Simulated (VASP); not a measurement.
# N in VASP: a series of runs

Runs on N. Level: PBE+D3(BJ). Tasks: single point.

Everything below comes from runs of VASP 6.6.1. Logs are shortened: lines on timing, memory, paths and dates and some standing lists are left out, and cuts for length are marked.

### 1 The cell of the first run

The cell holds a disordered packing, 24 atoms: a = 8.034 Å, b = 8.034 Å, c = 8.034 Å, α = 90.00°, β = 90.00°, γ = 90.00°.

### 2 Single point, PBE+D3(BJ)

INCAR

```
SYSTEM = N
ALGO = Normal
EDIFF = 1E-6
ENCUT = 520
GGA = PE
GGA_COMPAT = .FALSE.
ISIF = 2
ISMEAR = -1
IVDW = 12
LASPH = .TRUE.
LCHARG = .TRUE.
LELF = .TRUE.
LREAL = .FALSE.
LVHAR = .TRUE.
LWAVE = .FALSE.
NBANDS = 78
NELM = 120
PREC = Accurate
SIGMA = 0.02
```

KPOINTS

```
k-points
0
G
  1 1 1
  0 0 0
```

POSCAR

```
N
1.0
    8.0342660000      0.0000000000      0.0000000000
    0.0000000000      8.0342660000      0.0000000000
    0.0000000000      0.0000000000      8.0342660000
N
24
Direct
    0.9689746394      0.8006331879      0.6052077439
    1.0507991645      0.9040029295      0.5714523268
    0.1928614263      0.4625438092      0.8145859248
    0.1450536987      0.4083011441      0.6964668583
    0.7487927335      0.4657675013      0.3999120766
    0.8121837141      0.3583401396      0.4502838218
    0.6449500178     -0.0784265794      0.1321838236
    0.6965664318     -0.0569311497      0.2593018454
    0.2675913394      0.0054640959      0.8516148208
    0.2424614769     -0.0289012089      0.9803509120
    0.8853204512      0.5517492202      0.0999842425
    0.9868978697      0.6429336544      0.1047886640
    0.5558566271      0.3893572854      0.0144879445
    0.5500689173      0.3023549382      0.1232844419
    0.0139527369      0.2635088258      0.1655782868
    0.0091109754      0.1353079423      0.2182277759
    0.4187190218      0.6533764254      0.2605589608
    0.2892734694      0.6895091599      0.2848051085
    0.3847520109      0.1338890199      0.4765463329
    0.3473870544      0.2655749760      0.4557852578
    0.7979944901      0.1030336810      0.7896552093
    0.7038352975      0.1760708446      0.7207254527
    0.5956113477      0.7392212307      0.6382661465
    0.5727467823      0.7986292712      0.7598329455
```

Potentials or basis: VASP PAW PBE potentials, release 64 (N).

On the command line:

```bash
> cat potpaw_PBE.64/N/POTCAR > POTCAR
> mpirun -np 1 vasp_gam > vasp.out
```

OUTCAR:

```text
SYSTEM = N
   EDIFF = 1E-6
   ENCUT = 520
   GGA = PE
   ISIF = 2
   ISMEAR = -1
   IVDW = 12
   LASPH = .TRUE.
   LREAL = .FALSE.
   NELM = 120
   PREC = Accurate
 IVDW          = 12

 ion  position               nearest neighbor table
   1  0.969  0.801  0.605-   2 1.09
   2  0.051  0.904  0.571-   1 1.09
   3  0.193  0.463  0.815-   4 1.11
   4  0.145  0.408  0.696-   3 1.11
   5  0.749  0.466  0.400-   6 1.08
   6  0.812  0.358  0.450-   5 1.08
[... 16 lines left out ...]
  23  0.596  0.739  0.638-  24 1.10
  24  0.573  0.799  0.760-  23 1.10

  LATTYP: Found a simple cubic cell.
 ALAT       =     8.0342660000

  Lattice vectors:

 A1 = (   8.0342660000,   0.0000000000,   0.0000000000)
 A2 = (   0.0000000000,   8.0342660000,   0.0000000000)
 A3 = (   0.0000000000,   0.0000000000,   8.0342660000)

Analysis of symmetry for initial positions (statically):
=====================================================================
 Subroutine PRICEL returns:
 Original cell was already a primitive cell.

 Routine SETGRP: Setting up the symmetry group for a
 simple cubic supercell.

 Subroutine GETGRP returns: Found  1 space group operations
 (whereof  1 operations were pure point group operations)
 out of a pool of 48 trial point group operations.

The static configuration has the point symmetry C_1 .

Analysis of symmetry for dynamics (positions and initial velocities):
=====================================================================
 Subroutine PRICEL returns:
 Original cell was already a primitive cell.

 Routine SETGRP: Setting up the symmetry group for a
 simple cubic supercell.

 Subroutine GETGRP returns: Found  1 space group operations
 (whereof  1 operations were pure point group operations)
 out of a pool of 48 trial point group operations.

The dynamic configuration has the point symmetry C_1 .

 Subroutine INISYM returns: Found  1 space group operations
 (whereof  1 operations are pure point group operations),
 and found     1 'primitive' translations

----------------------------------------------------------------------------------------
[... 112 lines left out ...]
   NELM   =    120;   NELMIN=  2; NELMDL= -5     # of ELM steps
   EDIFF  = 0.1E-05   stopping-criterion for ELM
   LREAL  =      F    real-space projection
   EDIFFG = 0.1E-04   stopping-criterion for IOM
   NSW    =      0    number of steps for IOM
   IBRION =     -1    ionic relax: 0-MD 1-quasi-New 2-CG
   NFREE  =      0    steps in history (QN), initial steepest desc. (CG)
   ISIF   =      2    stress and relaxation
   ISYM   =      2    0-nonsym 1-usesym 2-fastsym
   POTIM  = 0.5000    time-step for ionic-motion
   TEBEG  =    0.0;   TEEND  =   0.0 temperature during run
   PSTRESS=    0.0 pullay stress
   NELECT =     120.0000    total number of electrons
   NUPDOWN=      -1.0000    fix difference up-down
   EMIN   =  10.00;   EMAX   =-10.00  energy-range for DOS
   EFERMI =   0.00;   METHOD = LEGACY
   ISMEAR =    -1;   SIGMA  =   0.02  broadening in eV -4-tet -1-fermi 0-gaus
   EFERMI_NEDOS =   21; number of points for ismear=-14 and -15
   IALGO  =     38    algorithm
   IMIX   =      4    mixing-type and parameters
     AMIX     =   0.40;   BMIX     =  1.00
     AMIX_MAG =   1.60;   BMIX_MAG =  1.00
  volume/ion in A,a.u.               =      21.61       145.82
  Fermi-wavevector in a.u.,A,eV,Ry     =   1.005053  1.899275 13.743679  1.010132
  Thomas-Fermi vector in A             =   2.137708
   LORBIT       =      0    0 simple, 1 ext, 2 COOP (PROOUT), +10 PAW based schemes
   GGA     = PE    functional components
   LHFCALC =     F    Hartree Fock is set to
   AEXX    =    0.0000 exact exchange contribution
   IVDW    =    12    specifies the selected vdW correction
   LEPSILON=     F    determine dielectric tensor
   LRPA    =     F    only Hartree local field effects (RPA)
 non-spin polarized calculation
  energy-cutoff  :      520.00
  volume of cell :      518.61
 maximum number of plane-waves:      6975
 NGX is ok and might be reduce to    60

 number of electron     119.9999999 magnetization

 Free energy of the ion-electron system (eV)
  ---------------------------------------------------
  ext. energy  EPLUGINS =         0.00000000
  ---------------------------------------------------
  free energy    TOTEN  =      -198.83130662 eV

  energy without entropy =     -198.83130662  energy(sigma->0) =     -198.83130662

 E-fermi :  -5.3589     XC(G=0):  -6.5441

 val. band max:       -5.9273226714   @ k =   0.0000   0.0000   0.0000
 cond. band min:       0.9456445254   @ k =   0.0000   0.0000   0.0000
 fundamental gap:      6.8729671969
 Fermi energy:        -5.3589446222

 k-point     1 :       0.0000    0.0000    0.0000
  band No.  band energies     occupation
      1     -24.9738      2.00000
      2     -24.9539      2.00000
      3     -24.8234      2.00000
      4     -24.7352      2.00000
      5     -24.6686      2.00000
      6     -24.6484      2.00000
[... 64 lines left out ...]
     71       1.5878      0.00000
     72       1.6717      0.00000
 [bands above 72 left out]

------------------------ aborting loop because EDIFF is reached ----------------------------------------

 Edisp (eV)   -1.40004

 E8    (eV) :    -0.3386

  FORCE on cell =-STRESS in cart. coord.  units (eV):
  Direction    XX          YY          ZZ          XY          YZ          ZX
  --------------------------------------------------------------------------------------
  -------------------------------------------------------------------------------------
  Total       9.45478     9.74575     7.70181    -0.88410    -1.93024    -1.46856
  in kB      29.20946    30.10837    23.79385    -2.73131    -5.96325    -4.53695
  external pressure =       27.70 kB  Pullay stress =        0.00 kB

 VOLUME and BASIS-vectors are now :
 -----------------------------------------------------------------------------
  energy-cutoff  :      520.00
  volume of cell :      518.61
      direct lattice vectors                 reciprocal lattice vectors
     8.034266000  0.000000000  0.000000000     0.124466877  0.000000000  0.000000000
     0.000000000  8.034266000  0.000000000     0.000000000  0.124466877  0.000000000
     0.000000000  0.000000000  8.034266000     0.000000000  0.000000000  0.124466877

 POSITION                                       TOTAL-FORCE (eV/Angst)
 -----------------------------------------------------------------------------------
      7.78500      6.43250      4.86240        -1.808053     -2.472599      0.750573
      0.40813      7.26300      4.59120         1.867024      2.375273     -0.900940
      1.54950      3.71620      6.54460         0.076478      0.031565      0.052998
      1.16540      3.28040      5.59560        -0.174371      0.049456      0.072305
      6.01600      3.74210      3.21300        -2.649152      4.395257     -1.840112
      6.52530      2.87900      3.61770         2.587655     -4.264989      2.086840
[... 16 lines left out ...]
      4.78530      5.93910      5.12800         0.180030     -0.739763     -1.438894
      4.60160      6.41640      6.10470        -0.310595      0.585829      1.407138
 -----------------------------------------------------------------------------------
    total drift:                                0.000336     -0.000896     -0.000769

  FREE ENERGIE OF THE ION-ELECTRON SYSTEM (eV)
  ---------------------------------------------------
  free  energy   TOTEN  =      -200.2313469586 eV

  energy  without entropy=     -200.2313469586  energy(sigma->0) =     -200.23134696
```

OSZICAR:

```text
N       E                     dE             d eps       ncg     rms          rms(c)
DAV:   1     0.111282698642E+04    0.11128E+04   -0.64597E+04   156   0.141E+03
DAV:   2    -0.899188585949E+02   -0.12027E+04   -0.11732E+04   208   0.343E+02
DAV:   3    -0.206006005208E+03   -0.11609E+03   -0.11522E+03   176   0.116E+02
DAV:   4    -0.209072641589E+03   -0.30666E+01   -0.30571E+01   208   0.200E+01
DAV:   5    -0.209146735686E+03   -0.74094E-01   -0.73958E-01   232   0.279E+00    0.277E+01
DAV:   6    -0.200785732394E+03    0.83610E+01   -0.12159E+01   178   0.118E+01    0.159E+01
DAV:   7    -0.198884660223E+03    0.19011E+01   -0.86891E+00   192   0.102E+01    0.425E+00
DAV:   8    -0.198835047041E+03    0.49613E-01   -0.80560E-01   194   0.327E+00    0.733E-01
DAV:   9    -0.198831424593E+03    0.36224E-02   -0.30300E-02   200   0.633E-01    0.325E-01
DAV:  10    -0.198831533703E+03   -0.10911E-03   -0.16217E-03   202   0.196E-01    0.115E-01
DAV:  11    -0.198831375825E+03    0.15788E-03   -0.56028E-04   200   0.131E-01    0.447E-02
DAV:  12    -0.198831348062E+03    0.27763E-04   -0.23149E-04   194   0.722E-02    0.211E-02
DAV:  13    -0.198831321155E+03    0.26906E-04   -0.26879E-05   200   0.360E-02    0.107E-02
DAV:  14    -0.198831307926E+03    0.13229E-04   -0.20990E-05   208   0.331E-02    0.645E-03
DAV:  15    -0.198831306718E+03    0.12082E-05   -0.13738E-05   200   0.198E-02    0.410E-03
DAV:  16    -0.198831306620E+03    0.98312E-07   -0.26891E-06   184   0.752E-03
   1 F= -.20023135E+03 E0= -.20023135E+03  d E =-.535458E-12
```

Wall time 97 s (1 thread of Intel Xeon (Emerald Rapids), shared host); peak memory 0.45 GiB.

What came out:

| Quantity | Value |
| --- | --- |
| Free energy | -200.2313 eV |
| Pressure | 2.8 GPa |
| Largest force | 5.452 eV/Å |
| Dispersion energy per atom | -0.058 eV |

Forces in eV/Å, atoms in the order of the input:
```
N   -1.808 -2.473  0.751
N    1.867  2.375 -0.901
N    0.076  0.032  0.053
N   -0.174  0.049  0.072
N   -2.649  4.395 -1.840
N    2.588 -4.265  2.087
N    0.208  0.102  0.456
N   -0.190 -0.105 -0.367
N    0.747  1.057 -3.627
N   -0.659 -1.027  3.680
N   -1.898 -1.212 -0.331
N    1.709  1.813 -0.067
N   -0.116 -0.726  0.812
N   -0.006  0.694 -0.983
N    0.307 -0.646  0.049
N    0.038  0.161 -0.071
N    2.304 -0.673 -0.460
N   -2.312  0.687  0.638
N    0.026 -0.103 -0.007
N    0.086 -0.009 -0.124
N    0.751 -0.451  0.580
N   -0.763  0.482 -0.369
N    0.180 -0.740 -1.439
N   -0.311  0.586  1.407
```

Levels at points of the mesh, in eV from the Fermi level:
| k point | band 57 | band 58 | band 59 | band 60 | band 61 | band 62 | band 63 | band 64 |
| --- | --- | --- | --- | --- | --- | --- | --- | --- |
| (0.00, 0.00, 0.00) | -0.91 | -0.82 | -0.73 | -0.57 | 6.30 | 6.35 | 6.52 | 6.58 |

Caveat: the k points lie up to 0.78 Å⁻¹ apart; the standard files for N, O and F lose accuracy on very short bonds; the atoms stand as in a frame of molecular dynamics.

### 3 Single point, PBE+D3(BJ)

This run uses another cell than the first one, of 26.10 Å³/atom.

INCAR

```
PREC = Accurate
ENCUT = 520
EDIFF = 1E-6
ISMEAR = -1
SIGMA = 0.02
LREAL = Auto
LASPH = T
NELM = 100
ALGO = Normal
ISIF = 2
LWAVE = F
LCHARG = T
GGA = PE
IVDW = 12
LELF = T
LVHAR = T
NBANDS = 78
```

KPOINTS

```
regular mesh
0
Gamma
  1 1 1
```

POSCAR

```
N
1.0
    8.5562590000      0.0000000000      0.0000000000
    0.0000000000      8.5562590000      0.0000000000
    0.0000000000      0.0000000000      8.5562590000
N
24
Direct
    0.9843311399      0.7712007880      0.6983506063
    0.9751184061      0.7842472043      0.5705596279
    0.2518909445      0.4458124850      0.7385626033
    0.1347319187      0.4055727981      0.7033979138
    0.7362298992      0.4338770214      0.5406430701
    0.7057611672      0.4122247242      0.4173745417
    0.7109836580      0.0399644340      0.2943524721
    0.6712282030      0.0147359297      0.1744805334
    0.2752138848     -0.0777687474      0.9432846004
    0.2891340327      0.0420554380      0.8981049729
    0.8487790906      0.6740684602      0.1608479155
    0.9724210878      0.6640338531      0.1262402168
    0.4674666346      0.4662973599      0.0766920663
    0.5066604893      0.3450636585      0.0579479262
    0.0933129730      0.3054440247      0.2274766408
    0.0451907101      0.2315073474      0.1336192489
    0.3109489139      0.6659747093      0.3733831887
    0.3548768047      0.7666637173      0.3062746731
    0.2877397354      0.0725904923      0.5139064090
    0.3718116478      0.1594309567      0.4695490358
    0.8172627003      0.1112868806      0.7990672536
    0.6931932454      0.1213746427      0.7661155757
    0.5795332946      0.7068212249      0.7849559695
    0.5510470185      0.7665511970      0.6744925382
```

Potentials or basis: VASP PAW PBE potentials, release 64 (N).

On the command line:

```bash
> cat potpaw_PBE.64/N/POTCAR > POTCAR
> mpirun -np 1 vasp_gam > vasp.out
```

Wall time 97 s (1 thread of Intel Xeon Platinum 8488C (Sapphire Rapids), shared host); peak memory 0.49 GiB.

Results (log left out):

| Property | Result |
| --- | --- |
| Free energy | -200.8788 eV |
| Pressure | 1.7 GPa |
| Largest force | 1.803 eV/Å |
| Dispersion energy per atom | -0.045 eV |

Forces in eV/Å, atoms in the order of the input:
```
N    0.124 -0.172  1.735
N   -0.124  0.179 -1.757
N    1.597  0.558  0.478
N   -1.610 -0.555 -0.472
N    0.404  0.298  1.629
N   -0.394 -0.293 -1.639
N    0.540  0.333  1.630
N   -0.540 -0.353 -1.613
N   -0.189 -1.603  0.601
N    0.181  1.604 -0.590
N   -1.701  0.133  0.470
N    1.707 -0.135 -0.494
N   -0.532  1.616  0.247
N    0.539 -1.624 -0.257
N    0.645  1.004  1.274
N   -0.662 -0.996 -1.261
N   -0.618 -1.412  0.936
N    0.609  1.399 -0.934
N   -1.156 -1.196  0.613
N    1.174  1.201 -0.613
N    1.720 -0.134  0.459
N   -1.721  0.147 -0.457
N    0.406 -0.816  1.520
N   -0.401  0.817 -1.504
```

Stress tensor (GPa, compression positive):
```
 1.52  0.35  0.37
 0.35  1.58 -0.19
 0.37 -0.19  2.07
```

Levels at points of the mesh, in eV from the Fermi level:
| k point | band 56 | band 57 | band 58 | band 59 | band 60 | band 61 | band 62 | band 63 | band 64 | band 65 |
| --- | --- | --- | --- | --- | --- | --- | --- | --- | --- | --- |
| (0.00, 0.00, 0.00) | -0.69 | -0.63 | -0.61 | -0.57 | -0.53 | 6.98 | 7.00 | 7.09 | 7.12 | 7.17 |

Caveat: the k points lie up to 0.73 Å⁻¹ apart; the standard files for N, O and F lose accuracy on very short bonds.
